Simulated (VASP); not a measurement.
# Pt (P2_1/m) in VASP: single point with PBEsol

Aim: the single point of Pt with PBEsol.

Program: VASP 6.6.1. These are calculated values, not measurements. Logs are shortened: lines on timing, memory, paths and dates and some standing lists are left out, and cuts for length are marked.

**1. The cell of the first run**

The structure is monoclinic, space group P2_1/m (No. 11). Conventional cell: a = 2.770 Å, b = 2.770 Å, c = 11.767 Å, α = 90.00°, β = 92.70°, γ = 90.00°. Within 3.4 Å of Pt (site symmetry m) lie 12 Pt at 2.54 to 3.09 Å. Pt (site symmetry m) has 12 Pt at 2.77 Å within 3.7 Å. Within 3.7 Å of Pt (site symmetry m) lie 12 Pt at 2.77 Å.

**2. Single point, PBEsol (the part above a cut slid along it)**

INCAR reads:

```
ALGO = Fast ; EDIFF = 1E-6
ENCUT = 520 ; GGA = PS
ISIF = 2 ; ISMEAR = 0
KPAR = 4 ; LASPH = True
LCHARG = False ; LREAL = False
LWAVE = False ; NBANDS = 39
NELM = 60 ; PREC = Accurate
SIGMA = 0.15
```

KPOINTS reads:

```
k-points
0
Gamma
  21 21 5
```

POSCAR reads:

```
Pt
1.0
   -1.9590303458     -1.9590303458      0.0000000000
    1.9590303458     -1.9590303458      0.0000000000
   -0.3918060692     -0.3918060692     11.7541820748
Pt
6
Direct
   -0.1833300000      0.0000000000      0.9166500000
    0.4833366667      0.5000000000      0.0833166667
   -0.0499966667      0.0000000000      0.2499833333
    0.4166700000      0.5000000000      0.4166500000
   -0.1166633333      0.0000000000      0.5833166667
    0.3500033333      0.5000000000      0.7499833333
```

Potentials or basis: VASP PAW PBE potentials, release 64 (Pt).

Launch:

```console
> cat potpaw_PBE.64/Pt/POTCAR > POTCAR
> mpirun -np 4 vasp_std > vasp.out
```

OUTCAR:

```text
EDIFF = 1E-6
   ENCUT = 520
   GGA = PS
   ISIF = 2
   ISMEAR = 0
   LASPH = True
   LREAL = False
   NELM = 60
   PREC = Accurate

 ion  position               nearest neighbor table
   1  0.817  0.000  0.917-   2 2.54   2 2.54   6 2.77   6 2.77   6 2.77   6 2.77   2 3.09   2 3.09

   2  0.483  0.500  0.083-   1 2.54   1 2.54   3 2.77   3 2.77   3 2.77   3 2.77   1 3.09   1 3.09

   3  0.950  0.000  0.250-   2 2.77   2 2.77   2 2.77   2 2.77   4 2.77   4 2.77   4 2.77   4 2.77

   4  0.417  0.500  0.417-   3 2.77   3 2.77   5 2.77   5 2.77   3 2.77   3 2.77   5 2.77   5 2.77

   5  0.883  0.000  0.583-   6 2.77   6 2.77   6 2.77   6 2.77   4 2.77   4 2.77   4 2.77   4 2.77

   6  0.350  0.500  0.750-   5 2.77   5 2.77   5 2.77   5 2.77   1 2.77   1 2.77   1 2.77   1 2.77

  LATTYP: Found a simple monoclinic cell.
 ALAT       =     2.7704872841
 B/A-ratio  =     1.0000000000
 C/A-ratio  =     4.2473521163
 COS(beta)  =    -0.0470881609

  Lattice vectors:

 A1 = (  -1.9590303458,  -1.9590303458,   0.0000000000)
 A2 = (  -1.9590303458,   1.9590303458,   0.0000000000)
 A3 = (   0.3918060692,   0.3918060692, -11.7541820748)

Analysis of symmetry for initial positions (statically):
=====================================================================
 Subroutine PRICEL returns:
 Original cell was already a primitive cell.

 Routine SETGRP: Setting up the symmetry group for a
 simple monoclinic supercell.

 Subroutine GETGRP returns: Found  4 space group operations
 (whereof  2 operations were pure point group operations)
 out of a pool of  4 trial point group operations.

The static configuration has the point symmetry C_1h.
 The point group associated with its full space group is C_2h.

Analysis of symmetry for dynamics (positions and initial velocities):
=====================================================================
 Subroutine PRICEL returns:
 Original cell was already a primitive cell.

 Routine SETGRP: Setting up the symmetry group for a
 simple monoclinic supercell.

 Subroutine GETGRP returns: Found  4 space group operations
 (whereof  2 operations were pure point group operations)
 out of a pool of  4 trial point group operations.

The dynamic configuration has the point symmetry C_1h.
 The point group associated with its full space group is C_2h.

 Subroutine INISYM returns: Found  4 space group operations
 (whereof  2 operations are pure point group operations),
 and found     1 'primitive' translations

----------------------------------------------------------------------------------------

                                     Primitive cell

  volume of cell :      90.2204

  direct lattice vectors                    reciprocal lattice vectors
    -1.959030346 -1.959030346  0.000000000    -0.255228308 -0.255228308 -0.017015221
     1.959030346 -1.959030346  0.000000000     0.255228308 -0.255228308  0.000000000
    -0.391806069 -0.391806069 11.754182075     0.000000000  0.000000000  0.085076103

  length of vectors
     2.770487284  2.770487284 11.767235029     0.361348164  0.360947334  0.085076103

  position of ions in fractional coordinates (direct lattice)
     0.816670000  0.000000000  0.916650000
     0.483336667  0.500000000  0.083316667
     0.950003333  0.000000000  0.249983333
     0.416670000  0.500000000  0.416650000
     0.883336667  0.000000000  0.583316667
     0.350003333  0.500000000  0.749983333

  ion indices of the primitive-cell ions
   primitive index   ion index
                 1           1
                 2           2
                 3           3
                 4           4
                 5           5
                 6           6

----------------------------------------------------------------------------------------

 KPOINTS: k-points

Automatic generation of k-mesh.
 Grid dimensions read from file:
 generate k-points for:   21   21    5

 Generating k-lattice:

  Cartesian coordinates                     Fractional coordinates (reciprocal lattice)
    -0.012153729 -0.012153729 -0.000810249     0.047619048  0.000000000  0.000000000
     0.012153729 -0.012153729  0.000000000     0.000000000  0.047619048  0.000000000
     0.000000000  0.000000000  0.017015221     0.000000000  0.000000000  0.200000000

  Length of vectors
     0.017207055  0.017187968  0.017015221

  Shift w.r.t. Gamma in fractional coordinates (k-lattice)
     0.000000000  0.000000000  0.000000000

 Subroutine IBZKPT returns following result:
 ===========================================

 Found    583 irreducible k-points:

 Following reciprocal coordinates:
            Coordinates               Weight
  0.000000  0.000000  0.000000      1.000000
  0.047619  0.000000  0.000000      2.000000
  0.095238  0.000000  0.000000      2.000000
  0.142857  0.000000  0.000000      2.000000
  0.190476  0.000000  0.000000      2.000000
  0.238095  0.000000  0.000000      2.000000
[... 16 lines left out ...]
  0.000000  0.095238  0.000000      2.000000
  0.047619  0.095238  0.000000      4.000000
 [... further k-points ...]
   k-points           NKPTS =    583   k-points in BZ     NKDIM =    583   number of bands    NBANDS=     39
   number of dos      NEDOS =    301   number of ions     NIONS =      6
   total plane-waves  NPLWV =  51840
   dimension x,y,z NGX =    24 NGY =   24 NGZ =   90
   dimension x,y,z NGXF=    48 NGYF=   48 NGZF=  180
   ions per type =               6
   NGX,Y,Z   is equivalent  to a cutoff of  14.40, 14.40, 12.72 a.u.
   NGXF,Y,Z  is equivalent  to a cutoff of  28.80, 28.80, 25.43 a.u.
 SYSTEM =  unknown system
   PREC   = accura    normal or accurate (medium, high low for compatibility)
   ISTART =      0    job   : 0-new  1-cont  2-samecut
   ICHARG =      2    charge: 1-file 2-atom 10-const
   ISPIN  =      1    spin polarized calculation?
   LNONCOLLINEAR =      F non collinear calculations
   LSORBIT =      F    spin-orbit coupling
   LASPH  =      T    aspherical Exc in radial PAW
   ENCUT  =  520.0 eV  38.22 Ry    6.18 a.u.   5.15  5.15 21.88*2*pi/ulx,y,z
   NELM   =     60;   NELMIN=  2; NELMDL= -5     # of ELM steps
   EDIFF  = 0.1E-05   stopping-criterion for ELM
   LREAL  =      F    real-space projection
   EDIFFG = 0.1E-04   stopping-criterion for IOM
   NSW    =      0    number of steps for IOM
   IBRION =     -1    ionic relax: 0-MD 1-quasi-New 2-CG
   NFREE  =      0    steps in history (QN), initial steepest desc. (CG)
   ISIF   =      2    stress and relaxation
   ISYM   =      2    0-nonsym 1-usesym 2-fastsym
   POTIM  = 0.5000    time-step for ionic-motion
   TEBEG  =    0.0;   TEEND  =   0.0 temperature during run
   PSTRESS=    0.0 pullay stress
   NELECT =      60.0000    total number of electrons
   NUPDOWN=      -1.0000    fix difference up-down
   EMIN   =  10.00;   EMAX   =-10.00  energy-range for DOS
   EFERMI =   0.00;   METHOD = LEGACY
   ISMEAR =     0;   SIGMA  =   0.15  broadening in eV -4-tet -1-fermi 0-gaus
   EFERMI_NEDOS =   21; number of points for ismear=-14 and -15
   IALGO  =     68    algorithm
   IMIX   =      4    mixing-type and parameters
     AMIX     =   0.40;   BMIX     =  1.00
     AMIX_MAG =   1.60;   BMIX_MAG =  1.00
  volume/ion in A,a.u.               =      15.04       101.47
  Fermi-wavevector in a.u.,A,eV,Ry     =   1.428972  2.700365 27.782559  2.041961
  Thomas-Fermi vector in A             =   2.548976
   LORBIT       =      0    0 simple, 1 ext, 2 COOP (PROOUT), +10 PAW based schemes
   GGA     = PS    functional components
   LHFCALC =     F    Hartree Fock is set to
   AEXX    =    0.0000 exact exchange contribution
   IVDW    =     0    specifies the selected vdW correction
   LEPSILON=     F    determine dielectric tensor
   LRPA    =     F    only Hartree local field effects (RPA)
 non-spin polarized calculation
 RMM-DIIS sequential band-by-band and
 Gauss-broadening in eV      SIGMA  =   0.15
  energy-cutoff  :      520.00
  volume of cell :       90.22
 maximum number of plane-waves:      2459
 NGX is ok and might be reduce to    24

 number of electron      59.9999999 magnetization

 Free energy of the ion-electron system (eV)
  ---------------------------------------------------
  ext. energy  EPLUGINS =         0.00000000
  ---------------------------------------------------
  free energy    TOTEN  =       -41.54227753 eV

  energy without entropy =      -41.42584285  energy(sigma->0) =      -41.48406019

 E-fermi :  11.1630     XC(G=0): -13.6365

 val. band max:       11.1629767267   @ k =   0.4762   0.1905   0.0000
 cond. band min:      11.1630950576   @ k =   0.2857   0.0000   0.2000
 fundamental gap:      0.0001183309
 Fermi energy:        11.1630030744

 k-point     1 :       0.0000    0.0000    0.0000
  band No.  band energies     occupation
      1       0.8242      2.00000
      2       2.2383      2.00000
      3       2.2589      2.00000
      4       3.9642      2.00000
      5       4.2310      2.00000
      6       4.2872      2.00000
[... 31 lines left out ...]
     38      22.5200      0.00000
     39      22.8009      0.00000

 k-point     2 :       0.0476    0.0000    0.0000
  band No.  band energies     occupation
      1       0.8849      2.00000
      2       2.2668      2.00000
      3       2.3299      2.00000
      4       3.9994      2.00000
      5       4.2742      2.00000
      6       4.3363      2.00000
[... 31 lines left out ...]
     38      22.6601      0.00000
     39      22.6761      0.00000

 k-point     3 :       0.0952    0.0000    0.0000
  band No.  band energies     occupation
      1       1.0648      2.00000
      2       2.3806      2.00000
      3       2.5018      2.00000
      4       4.0957      2.00000
      5       4.3886      2.00000
      6       4.4635      2.00000
[... 832 lines left out ...]
 k-point    23 :       0.0000    0.0952    0.0000
  band No.  band energies     occupation
      1       1.0691      2.00000
      2       2.4304      2.00000
      3       2.4564      2.00000
      4       4.1653      2.00000
      5       4.4225      2.00000
      6       4.4522      2.00000
[... 31 lines left out ...]
     38      22.1834      0.00000
     39      23.3147      0.00000

 k-point    24 :       0.0476    0.0952    0.0000
  band No.  band energies     occupation
      1       1.1292      2.00000
      2       2.4633      2.00000
      3       2.5266      2.00000
      4       4.2042      2.00000
      5       4.4711      2.00000
      6       4.5098      2.00000
[... 31 lines left out ...]
     38      22.2136      0.00000
     39      23.1741      0.00000

 [... further k-points ...]
[... 5 lines left out ...]
  --------------------------------------------------------------------------------------
  -------------------------------------------------------------------------------------
  Total        0.5176070      0.5176070      3.2076974     -0.5981125      1.1643514      1.1643513
  in kB        9.1919156      9.1919156     56.9638378    -10.6215709     20.6771135     20.6771128
  external PRESSURE =      25.1158897 kB  Pullay stress =       0.0000000 kB

 VOLUME and BASIS-vectors are now :
 -----------------------------------------------------------------------------
  energy-cutoff  :      520.00
  volume of cell :       90.22
      direct lattice vectors                 reciprocal lattice vectors
    -1.959030346 -1.959030346  0.000000000    -0.255228308 -0.255228308 -0.017015221
     1.959030346 -1.959030346  0.000000000     0.255228308 -0.255228308  0.000000000
    -0.391806069 -0.391806069 11.754182075     0.000000000  0.000000000  0.085076103

 POSITION                                       TOTAL-FORCE (eV/Angst)
 -----------------------------------------------------------------------------------
     -1.95903     -1.95903     10.77447        -0.709635     -0.709635     -1.322642
     -0.00000     -1.95903      0.97932         0.709635      0.709635      1.322642
     -1.95903     -1.95903      2.93835        -0.079281     -0.079281      0.130547
     -0.00000     -1.95903      4.89738        -0.007214     -0.007214      0.004770
     -1.95903     -1.95903      6.85641         0.007214      0.007214     -0.004770
      0.00000     -1.95903      8.81544         0.079281      0.079281     -0.130547
 -----------------------------------------------------------------------------------
    total drift:                               -0.000000     -0.000000      0.000001

  FREE ENERGIE OF THE ION-ELECTRON SYSTEM (eV)
  ---------------------------------------------------
  free  energy   TOTEN  =       -41.5422775318 eV

  energy  without entropy=      -41.4258428550  energy(sigma->0) =      -41.48406019
```

It took 15 min on 4 MPI ranks of Oxide Virtual Turin-like, shared host; peak memory 1.3 GiB.

What came out:

- Free energy: -41.5423 eV
- Pressure: 2.5 GPa
- Largest force: 1.660 eV/Å
- Band gap on the k mesh: zero (bands 30 and 31 overlap by 1.30 eV)

Forces on the atoms (eV/Å):
```
Pt  -0.710 -0.710 -1.323
Pt   0.710  0.710  1.323
Pt  -0.079 -0.079  0.131
Pt  -0.007 -0.007  0.005
Pt   0.007  0.007 -0.005
Pt   0.079  0.079 -0.131
```

Stress tensor (GPa, compression positive):
```
 0.92 -1.06  2.07
-1.06  0.92  2.07
 2.07  2.07  5.70
```

Levels at points of the mesh, in eV from the Fermi level:
| k point | band 28 | band 29 | band 30 | band 31 | band 32 | band 33 | band 34 | band 35 |
| --- | --- | --- | --- | --- | --- | --- | --- | --- |
| (0.00, 0.00, 0.00) | -0.99 | -0.93 | -0.65 | -0.54 | -0.32 | -0.05 | 0.30 | 0.64 |

Caveat: the cell differs from its parent crystal (the part above a cut slid along it); the PAW data sets were made with another functional, which shifts forces and pressure a little; spin-orbit coupling is left out, which moves the levels of the heavy elements.
